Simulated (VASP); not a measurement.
Crystal: Al2IrAu4.

```
CELL_PARAMETERS angstrom
0.00000 5.20283 0.00000
5.20283 0.00000 0.00000
2.60141 2.60141 -5.24702
ATOMIC_POSITIONS crystal
Al 0.75000 0.25000 0.50000
Al 0.50000 0.50000 0.00000
Au 0.37500 0.37500 0.75000
Au 0.62500 0.12500 0.25000
Au 0.87500 0.87500 0.75000
Au 0.12500 0.62500 0.25000
Ir 0.00000 0.00000 0.00000
```

| Quantity | Value |
| --- | --- |
| Program | VASP 6.6.1 |
| Task | relaxation of the atoms |
| Functional | LDA |
| Potentials or basis | VASP PAW LDA potentials, release 64 (Al, Au, Ir) |
| Cutoff | 520 eV |
| k mesh | 5 × 5 × 5 |
| Occupations | fermi-dirac, width 0.1 eV |
| Spin | no spin polarisation |

At the start: pressure 28.0 GPa; volume 20.29 Å³/atom.

Q: How do energy, volume and symmetry change on relaxing?

A: Over 13 steps the energy falls by 788.4 meV/atom at a fixed cell; space group I-4 (No. 82, to 0.1 Å) before and after.

Step by step:
| step | energy change (eV) | largest force (eV/Å) | pressure (GPa) |
| --- | --- | --- | --- |
| 1 | 0.0000 | 4.9179 | 28.03 |
| 2 | -2.8416 | 2.8399 | 11.08 |
| 3 | -3.4007 | 2.8651 | 5.86 |
| 4 | -3.8650 | 2.5048 | -0.37 |
| 5 | -4.7004 | 1.2872 | -3.43 |
| 6 | -4.7045 | 1.2221 | -3.50 |
| 7 | -5.0438 | 1.0270 | -3.93 |
| 8 | -5.4296 | 0.6597 | -2.83 |
| 9 | -5.4322 | 0.6127 | -3.14 |
| 10 | -5.5075 | 0.2127 | -2.72 |
| 11 | -5.5085 | 0.2090 | -2.64 |
| 12 | -5.5184 | 0.0510 | -2.77 |
| 13 | -5.5190 | 0.0115 | -2.79 |

Final structure:
```
Al Au Ir
1.0
     0.00000    5.20283    0.00000
     5.20283    0.00000    0.00000
     2.60141    2.60141   -5.24702
Al Au Ir
2 4 1
Direct
  0.75000 0.25000 0.50000
  0.50000 0.50000 0.00000
  0.35501 0.47312 0.68479
  0.52688 0.03980 0.31521
  0.96020 0.84209 0.68479
  0.15791 0.64499 0.31521
  0.00000 0.00000 0.00000
```

Time and hardware: the LDA relaxation behind this (7 atoms in its input) needed 18 min of wall time on one MPI rank of Intel Xeon Platinum 8259CL (Skylake/Cascade Lake). Command: `mpirun -np 1 vasp_std > vasp.out`. The host was shared, so the time is rough.
